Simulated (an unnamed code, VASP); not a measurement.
## Two plane-wave programs on SnSe2

INCAR

```
  PREC = Accurate
  ENCUT = 520
  EDIFF = 1E-7
  ISMEAR = 0
  SIGMA = 0.05
  LREAL = F
  LASPH = T
  NELM = 80
  ALGO = Normal
  ISIF = 2
  LWAVE = F
  LCHARG = F
  GGA = PE
  NBANDS = 20
```

KPOINTS

```
regular mesh
0
Gamma
  12 12 4
```

The input POSCAR:

```
SnSe2
1.0
    3.8717468171      0.0000000000      0.0000000000
   -1.9358734086      3.3530311007      0.0000000000
    0.0000000000      0.0000000000      6.9880221146
Sn Se
1 2
Direct
    0.0000000000      0.0000000000      0.0000000000
    0.3302982386      0.6605964772      0.2260719454
    0.6636315719      0.3272631438      0.7697733260
```

Input for the unnamed code:

```yaml
crystal:
  lattice:
    - [3.8717468171, 0.0, 0.0]
    - [-1.9358734086, 3.3530311007, 0.0]
    - [0.0, 0.0, 6.9880221146]
  atoms:
    - { symbol: Sn, position: [0.0, 0.0, 0.0] }
    - { symbol: Se, position: [0.3302982386, 0.6605964772, 0.2260719454] }
    - { symbol: Se, position: [0.6636315719, 0.3272631438, 0.769773326] }
basis:
  ecutwfc: 420
kpoints:
  mp_grid: { grid: [12, 12, 4] }
hamiltonian:
  xc: pbe
scf:
  occupations: { method: gaussian, width: 0.05 }
output:
  forces: true
  stress: true
  eigenvalues: true
```

Change from the starting cell: all Se atoms moved +0.025 Å, as atom 2 towards its neighbour atom 1 (Sn) at 2.746 Å.

Alike in both runs: task single point; functional PBE; k mesh 12 × 12 × 4; occupations gaussian, width 0.05 eV; no spin polarisation.

|  | VASP | unnamed code |
| --- | --- | --- |
| version | VASP 6.6.1 | unnamed code |
| potentials or method | VASP PAW PBE potentials, release 64 (Sn_d, Se) | scalar-relativistic, plane waves, PAW |
| plane-wave cutoff (eV) | 520 | 420 |
| valence electrons in the cell | 26 | 46 |

The unnamed code gave:

```
gap on the k mesh at the Fermi level (eV) : 0.70
least direct gap on the mesh (eV)         : 1.08
pressure (GPa)                            : 0.0
rms of the force components (eV/Å)        : 0.095
```

**Question.** Estimate VASP's values.

**Answer.** gap on the k mesh at the Fermi level (eV): 0.69; least direct gap on the mesh (eV): 1.08; pressure (GPa): 0.1; rms of the force components (eV/Å): 0.096.

Atom by atom the forces differ by 0.006 eV/Å (rms over components). The functional is the same, so the differences come from potentials, cutoffs and numerics. VASP's potentials hold 26 valence electrons a cell and the unnamed code's 46, so a difference there can come from the potentials and not from the codes.

Cost of the runs:

|  | unnamed code | VASP |
| --- | --- | --- |
| wall time | 30 s | not given |
| run on | 1 thread | 1 core |
| processor | Arm Neoverse V2 | Intel Xeon 6975P-C (Granite Rapids) |
| launch command | `dft run input.yaml --threads 1 --pin off --max-ram 2560MiB --backend cpu --events-out ev --progress --plain --runs-dir out` | `mpirun -np 1 vasp_std > vasp.out` |

Each time is that of a single run on a shared host, so it is rough. A time includes anything else that the run computed. The unnamed code was a development build.
